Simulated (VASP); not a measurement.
Crystal: RuF2.

```
Ru F
1.0
     3.19802    0.00000    0.00000
    -1.59901    2.76956    0.00000
     0.00000    0.00000    4.27673
Ru F
1 2
Direct
  0.00000 0.00000 0.00000
  0.33333 0.66667 0.22231
  0.66667 0.33333 0.77769
```

- Program: VASP 6.6.1
- Task: relaxation of shape and atoms at fixed volume
- Functional: PBEsol
- Potentials or basis: VASP PAW PBE potentials, release 64 (Ru_pv, F)
- Cutoff: 600 eV
- k mesh: 12 × 12 × 8
- Occupations: gaussian, width 0.05 eV
- Spin: no spin polarisation

At the start: pressure 3.1 GPa; volume 12.63 Å³/atom.

Task: Where does the relaxation end?

Result: Over 6 steps the energy falls by 3.3 meV/atom; space group P-3m1 (No. 164, to 0.1 Å) before and after.

The path:
```
step  energy change (eV)  largest force (eV/Å)  pressure (GPa)  volume (Å³)
   1              0.0000                0.2306            3.09        37.88
   2             -0.0068                0.1095            1.56        37.88
   3             -0.0096                0.0355           -0.27        37.88
   4             -0.0096                0.0288           -0.19        37.88
   5             -0.0098                0.0214           -0.22        37.88
   6             -0.0100                0.0004           -0.29        37.88
```

Final structure:
```
Ru F
1.0
     3.22943    0.00000    0.00000
    -1.61472    2.79677    0.00000
     0.00000    0.00000    4.19392
Ru F
1 2
Direct
  0.00000 0.00000 0.00000
  0.33333 0.66667 0.22675
  0.66667 0.33333 0.77325
```

Caveat: the PAW data sets were made with another functional, which shifts forces and pressure a little.

Run time: the PBEsol cell relaxation behind this (3 atoms in its input) took 2.2 min of wall time on one MPI rank of Intel Xeon 6975P-C (Granite Rapids). Command: `mpirun -np 1 vasp_std > vasp.out`. The host was shared with other jobs.
